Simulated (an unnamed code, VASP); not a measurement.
Two plane-wave programs on SiHC

```
Si H C
1.0
     3.13815    0.00000    0.00000
    -1.56908    2.71772    0.00000
     0.00000    0.00000    7.31581
Si H C
2 2 2
Direct
  0.00000 0.00000 0.04712
  0.00000 0.00000 0.54712
  0.66667 0.33333 0.82069
  0.33333 0.66667 0.32069
  0.66667 0.33333 0.97682
  0.33333 0.66667 0.47682
```

Change from the starting cell: species swapped into the NaSnN type (P6_3mc, No. 186).

Alike in both runs: functional PBE; k mesh 12 × 12 × 6; occupations gaussian, width 0.1 eV; no spin polarisation.

The unnamed code relaxed the structure, and its values are those at the end. VASP's run is a single point on that final structure, the one shown.

```csv
,VASP,unnamed code
version,VASP 6.6.1,unnamed code
potentials or method,"VASP PAW PBE potentials, release 64 (Si, H, C), cutoff 600 eV","scalar-relativistic, plane waves, PAW"
valence electrons in the cell,18,18
```

|  | VASP | unnamed code | unnamed code less VASP |
| --- | --- | --- | --- |
| gap on the k mesh at the Fermi level (eV) | none | none | - |
| pressure (GPa) | -0.1 | 0.0 | +0.09 |
| rms of the force components (eV/Å) | 0.009 | 0.001 | -0.0076 |

A gap of «none» marks a metal or a gap that the smearing closes. With one functional, cell and mesh, what is left measures potentials, basis and numerics.

Time and hardware:

- unnamed code: 45 s of wall time on 1 thread of an Intel Xeon at 2.7 GHz, started by `dft run input.yaml --threads 1 --pin off --max-ram 2560MiB --backend cpu --events-out ev --progress --plain --runs-dir out`.

Each time is that of a single run on a shared host, so it is rough. The unnamed code's time covers its whole relaxation, of 5 steps. The unnamed code was a development build.
